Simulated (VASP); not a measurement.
# SrLiH3 (Pmm2) in VASP: notebook

The runs below take SrLiH3 through single point, with PBE.

All numbers are computed with VASP 6.6.1; they aren't measurements. Logs are shortened: lines on timing, memory, paths and dates and some standing lists are left out, and cuts for length are marked.

## Step 1: The cell of the first run

Symmetry: Pmm2, No. 25, orthorhombic system. Conventional cell: a = 4.631 Å, b = 4.631 Å, c = 4.631 Å, α = 90.00°, β = 90.00°, γ = 90.00°. Within 4.2 Å of Li (site symmetry mm2) lie 12 H at 3.23 to 3.32 Å and 8 Sr at 4.01 Å. Within 3.1 Å of Sr (site symmetry mm2) lie 6 H at 2.32 Å. Within 3.1 Å of H (site symmetry mm2) lie 2 Sr at 2.32 Å. H (site symmetry mm2) has 2 Sr at 2.32 Å within 3.1 Å. H (site symmetry mm2) has 2 Sr at 2.32 Å within 3.1 Å.

## Step 2: Single point, PBE

INCAR reads:

```
SYSTEM = SrLiH3
  ALGO = Normal
  EDIFF = 1E-6
  ENCUT = 750
  GGA = PE
  GGA_COMPAT = .False.
  ISIF = 2
  ISMEAR = 0
  LASPH = .True.
  LCHARG = .False.
  LREAL = .False.
  LWAVE = .False.
  NBANDS = 16
  NELM = 120
  PREC = Accurate
  SIGMA = 0.01
```

KPOINTS reads:

```
k-points
0
Gamma
  3 3 3
  0 0 0
```

POSCAR reads:

```
SrLiH3
1.0
    4.6307910000      0.0000000000      0.0000000000
    0.0000000000      4.6307910000      0.0000000000
    0.0000000000      0.0000000000      4.6307910000
Li Sr H
1 1 3
Direct
    0.0000000000      0.0000000000      0.0000000000
    0.5000000000      0.5000000000      0.5000000000
    0.0000000000      0.5150000000      0.5000000000
    0.5000000000      0.0000000000      0.5000000000
    0.5000000000      0.5000000000      0.0000000000
```

Potentials or basis: VASP PAW PBE potentials, release 64 (Li_sv, Sr_sv, H).

On the command line:

```sh
$ cat potpaw_PBE.64/Li_sv/POTCAR potpaw_PBE.64/Sr_sv/POTCAR potpaw_PBE.64/H/POTCAR > POTCAR
$ mpirun -np 1 vasp_std > vasp.out
```

OUTCAR:

```text
SYSTEM = SrLiH3
   EDIFF = 1E-6
   ENCUT = 750
   GGA = PE
   ISIF = 2
   ISMEAR = 0
   LASPH = .True.
   LREAL = .False.
   NELM = 120
   PREC = Accurate

 ion  position               nearest neighbor table
   1  0.000  0.000  0.000-
   2  0.500  0.500  0.500-   4 2.32   5 2.32   5 2.32   4 2.32   3 2.32   3 2.32
   3  0.000  0.515  0.500-   2 2.32   2 2.32
   4  0.500  0.000  0.500-   2 2.32   2 2.32
   5  0.500  0.500  0.000-   2 2.32   2 2.32

  LATTYP: Found a simple cubic cell.
 ALAT       =     4.6307910000

  Lattice vectors:

 A1 = (   4.6307910000,   0.0000000000,   0.0000000000)
 A2 = (   0.0000000000,   4.6307910000,   0.0000000000)
 A3 = (   0.0000000000,   0.0000000000,   4.6307910000)

Analysis of symmetry for initial positions (statically):
=====================================================================
 Subroutine PRICEL returns:
 Original cell was already a primitive cell.

 Routine SETGRP: Setting up the symmetry group for a
 simple cubic supercell.

 Subroutine GETGRP returns: Found  4 space group operations
 (whereof  4 operations were pure point group operations)
 out of a pool of 48 trial point group operations.

The static configuration has the point symmetry C_2v.

Analysis of symmetry for dynamics (positions and initial velocities):
=====================================================================
 Subroutine PRICEL returns:
 Original cell was already a primitive cell.

 Routine SETGRP: Setting up the symmetry group for a
 simple cubic supercell.

 Subroutine GETGRP returns: Found  4 space group operations
 (whereof  4 operations were pure point group operations)
 out of a pool of 48 trial point group operations.

The dynamic configuration has the point symmetry C_2v.

 Subroutine INISYM returns: Found  4 space group operations
 (whereof  4 operations are pure point group operations),
 and found     1 'primitive' translations

----------------------------------------------------------------------------------------

                                     Primitive cell

  volume of cell :      99.3037

  direct lattice vectors                    reciprocal lattice vectors
     4.630791000  0.000000000  0.000000000     0.215945829  0.000000000  0.000000000
     0.000000000  4.630791000  0.000000000     0.000000000  0.215945829  0.000000000
     0.000000000  0.000000000  4.630791000     0.000000000  0.000000000  0.215945829

  length of vectors
     4.630791000  4.630791000  4.630791000     0.215945829  0.215945829  0.215945829

  position of ions in fractional coordinates (direct lattice)
     0.000000000  0.000000000  0.000000000
     0.500000000  0.500000000  0.500000000
     0.000000000  0.515000000  0.500000000
     0.500000000  0.000000000  0.500000000
     0.500000000  0.500000000  0.000000000

  ion indices of the primitive-cell ions
   primitive index   ion index
                 1           1
                 2           2
                 3           3
                 4           4
                 5           5

----------------------------------------------------------------------------------------

 KPOINTS: k-points

Automatic generation of k-mesh.
 Grid dimensions read from file:
 generate k-points for:    3    3    3

 Generating k-lattice:

  Cartesian coordinates                     Fractional coordinates (reciprocal lattice)
     0.071981943  0.000000000  0.000000000     0.333333333  0.000000000  0.000000000
     0.000000000  0.071981943  0.000000000     0.000000000  0.333333333  0.000000000
     0.000000000  0.000000000  0.071981943     0.000000000  0.000000000  0.333333333

  Length of vectors
     0.071981943  0.071981943  0.071981943

  Shift w.r.t. Gamma in fractional coordinates (k-lattice)
     0.000000000  0.000000000  0.000000000

 Subroutine IBZKPT returns following result:
 ===========================================

 Found      8 irreducible k-points:

 Following reciprocal coordinates:
            Coordinates               Weight
  0.000000  0.000000  0.000000      1.000000
  0.333333  0.000000  0.000000      2.000000
  0.000000  0.333333  0.000000      2.000000
  0.000000  0.000000  0.333333      2.000000
  0.333333  0.333333  0.000000      4.000000
  0.000000  0.333333  0.333333      4.000000
  0.333333  0.000000  0.333333      4.000000
  0.333333  0.333333  0.333333      8.000000
   k-points           NKPTS =      8   k-points in BZ     NKDIM =      8   number of bands    NBANDS=     16
   number of dos      NEDOS =    301   number of ions     NIONS =      5
   total plane-waves  NPLWV =  74088
   dimension x,y,z NGX =    42 NGY =   42 NGZ =   42
   dimension x,y,z NGXF=    84 NGYF=   84 NGZF=   84
   ions per type =               1   1   3
   NGX,Y,Z   is equivalent  to a cutoff of  15.08, 15.08, 15.08 a.u.
   NGXF,Y,Z  is equivalent  to a cutoff of  30.16, 30.16, 30.16 a.u.
 SYSTEM =  SrLiH3
   PREC   = accura    normal or accurate (medium, high low for compatibility)
   ISTART =      0    job   : 0-new  1-cont  2-samecut
   ICHARG =      2    charge: 1-file 2-atom 10-const
   ISPIN  =      1    spin polarized calculation?
   LNONCOLLINEAR =      F non collinear calculations
   LSORBIT =      F    spin-orbit coupling
   LASPH  =      T    aspherical Exc in radial PAW
   ENCUT  =  750.0 eV  55.12 Ry    7.42 a.u.  10.34 10.34 10.34*2*pi/ulx,y,z
   NELM   =    120;   NELMIN=  2; NELMDL= -5     # of ELM steps
   EDIFF  = 0.1E-05   stopping-criterion for ELM
   LREAL  =      F    real-space projection
   EDIFFG = 0.1E-04   stopping-criterion for IOM
   NSW    =      0    number of steps for IOM
   IBRION =     -1    ionic relax: 0-MD 1-quasi-New 2-CG
   NFREE  =      0    steps in history (QN), initial steepest desc. (CG)
   ISIF   =      2    stress and relaxation
   ISYM   =      2    0-nonsym 1-usesym 2-fastsym
   POTIM  = 0.5000    time-step for ionic-motion
   TEBEG  =    0.0;   TEEND  =   0.0 temperature during run
   PSTRESS=    0.0 pullay stress
   NELECT =      16.0000    total number of electrons
   NUPDOWN=      -1.0000    fix difference up-down
   EMIN   =  10.00;   EMAX   =-10.00  energy-range for DOS
   EFERMI =   0.00;   METHOD = LEGACY
   ISMEAR =     0;   SIGMA  =   0.01  broadening in eV -4-tet -1-fermi 0-gaus
   EFERMI_NEDOS =   21; number of points for ismear=-14 and -15
   IALGO  =     38    algorithm
   IMIX   =      4    mixing-type and parameters
     AMIX     =   0.40;   BMIX     =  1.00
     AMIX_MAG =   1.60;   BMIX_MAG =  1.00
  volume/ion in A,a.u.               =      19.86       134.03
  Fermi-wavevector in a.u.,A,eV,Ry     =   0.890826  1.683417 10.797193  0.793571
  Thomas-Fermi vector in A             =   2.012567
   LORBIT       =      0    0 simple, 1 ext, 2 COOP (PROOUT), +10 PAW based schemes
   GGA     = PE    functional components
   LHFCALC =     F    Hartree Fock is set to
   AEXX    =    0.0000 exact exchange contribution
   IVDW    =     0    specifies the selected vdW correction
   LEPSILON=     F    determine dielectric tensor
   LRPA    =     F    only Hartree local field effects (RPA)
 non-spin polarized calculation
 Gauss-broadening in eV      SIGMA  =   0.01
  energy-cutoff  :      750.00
  volume of cell :       99.30
 maximum number of plane-waves:      4653
 NGX is ok and might be reduce to    42

 number of electron      15.9999997 magnetization

 Free energy of the ion-electron system (eV)
  ---------------------------------------------------
  ext. energy  EPLUGINS =         0.00000000
  ---------------------------------------------------
  free energy    TOTEN  =       -13.85246961 eV

  energy without entropy =      -13.85246961  energy(sigma->0) =      -13.85246961

 E-fermi :  -1.6134     XC(G=0):  -6.7713

 val. band max:       -1.7660587725   @ k =   0.3333   0.3333   0.3333
 cond. band min:       1.0350337996   @ k =   0.3333   0.0000   0.3333
 fundamental gap:      2.8010925721
 Fermi energy:        -1.6134462538

 k-point     1 :       0.0000    0.0000    0.0000
  band No.  band energies     occupation
      1     -49.1413      2.00000
      2     -34.3059      2.00000
      3     -16.3667      2.00000
      4     -16.3663      2.00000
      5     -16.3658      2.00000
      6      -4.5485      2.00000
[... 8 lines left out ...]
     15       5.5310      0.00000
     16       8.3115      0.00000

 k-point     2 :       0.3333    0.0000    0.0000
  band No.  band energies     occupation
      1     -49.1413      2.00000
      2     -34.3038      2.00000
      3     -16.4498      2.00000
      4     -16.3626      2.00000
      5     -16.3621      2.00000
      6      -3.9595      2.00000
[... 8 lines left out ...]
     15       6.2215      0.00000
     16       6.3236      0.00000

 k-point     3 :       0.0000    0.3333    0.0000
  band No.  band energies     occupation
      1     -49.1413      2.00000
      2     -34.3038      2.00000
      3     -16.4492      2.00000
      4     -16.3630      2.00000
      5     -16.3626      2.00000
      6      -3.9592      2.00000
[... 8 lines left out ...]
     15       6.2213      0.00000
     16       6.3213      0.00000

 k-point     4 :       0.0000    0.0000    0.3333
  band No.  band energies     occupation
      1     -49.1413      2.00000
      2     -34.3038      2.00000
      3     -16.4497      2.00000
      4     -16.3630      2.00000
      5     -16.3622      2.00000
      6      -3.9595      2.00000
[... 8 lines left out ...]
     15       6.2211      0.00000
     16       6.3313      0.00000

 k-point     5 :       0.3333    0.3333    0.0000
  band No.  band energies     occupation
      1     -49.1413      2.00000
      2     -34.3017      2.00000
      3     -16.4457      2.00000
      4     -16.4440      2.00000
      5     -16.3590      2.00000
      6      -3.3263      2.00000
[... 8 lines left out ...]
     15       6.3971      0.00000
     16       6.6538      0.00000

 k-point     6 :       0.0000    0.3333    0.3333
  band No.  band energies     occupation
      1     -49.1413      2.00000
      2     -34.3017      2.00000
      3     -16.4453      2.00000
      4     -16.4443      2.00000
      5     -16.3594      2.00000
      6      -3.3254      2.00000
[... 8 lines left out ...]
     15       6.3972      0.00000
     16       6.6562      0.00000

 k-point     7 :       0.3333    0.0000    0.3333
  band No.  band energies     occupation
      1     -49.1413      2.00000
      2     -34.3017      2.00000
      3     -16.4456      2.00000
      4     -16.4447      2.00000
      5     -16.3585      2.00000
      6      -3.3256      2.00000
[... 8 lines left out ...]
     15       6.3959      0.00000
     16       6.6603      0.00000

 k-point     8 :       0.3333    0.3333    0.3333
  band No.  band energies     occupation
      1     -49.1413      2.00000
      2     -34.2996      2.00000
      3     -16.4415      2.00000
      4     -16.4403      2.00000
      5     -16.4393      2.00000
      6      -2.5706      2.00000
[... 8 lines left out ...]
     15       6.2587      0.00000
     16       6.3582      0.00000

------------------------ aborting loop because EDIFF is reached ----------------------------------------

  FORCE on cell =-STRESS in cart. coord.  units (eV):
  Direction    XX          YY          ZZ          XY          YZ          ZX
  --------------------------------------------------------------------------------------
  -------------------------------------------------------------------------------------
  Total        0.1311661      0.1449629      0.1394169      0.0000000      0.0000000      0.0000000
  in kB        2.1162479      2.3388470      2.2493677      0.0000000      0.0000000      0.0000000
  external PRESSURE =       2.2348209 kB  Pullay stress =       0.0000000 kB

 VOLUME and BASIS-vectors are now :
 -----------------------------------------------------------------------------
  energy-cutoff  :      750.00
  volume of cell :       99.30
      direct lattice vectors                 reciprocal lattice vectors
     4.630791000  0.000000000  0.000000000     0.215945829  0.000000000  0.000000000
     0.000000000  4.630791000  0.000000000     0.000000000  0.215945829  0.000000000
     0.000000000  0.000000000  4.630791000     0.000000000  0.000000000  0.215945829

 POSITION                                       TOTAL-FORCE (eV/Angst)
 -----------------------------------------------------------------------------------
      0.00000      0.00000      0.00000         0.000000     -0.051685      0.000000
      2.31540      2.31540      2.31540         0.000000      0.020410      0.000000
      0.00000      2.38486      2.31540         0.000000      0.028650      0.000000
      2.31540      0.00000      2.31540         0.000000      0.015011      0.000000
      2.31540      2.31540      0.00000         0.000000     -0.012386      0.000000
 -----------------------------------------------------------------------------------
    total drift:                                0.000000      0.000022      0.000000

  FREE ENERGIE OF THE ION-ELECTRON SYSTEM (eV)
  ---------------------------------------------------
  free  energy   TOTEN  =       -13.8524696098 eV

  energy  without entropy=      -13.8524696098  energy(sigma->0) =      -13.85246961
```

Run time: 26 s. Hardware: 1 thread of Intel Xeon 8481C, shared host; peak memory 0.25 GiB.

Results:

| Quantity | Value |
| --- | --- |
| Free energy | -13.8525 eV |
| Pressure | 0.2 GPa |
| Largest force | 0.052 eV/Å |
| Band gap on the k mesh | 2.80 eV (least direct gap 2.97 eV) |

Forces on the atoms (eV/Å):
```
Li   0.000 -0.052  0.000
Sr   0.000  0.020  0.000
H    0.000  0.029  0.000
H    0.000  0.015  0.000
H    0.000 -0.012  0.000
```

Caveat: the k points lie up to 0.45 Å⁻¹ apart. A k mesh can miss the band edges.

(Continued in part 2 of 2.)
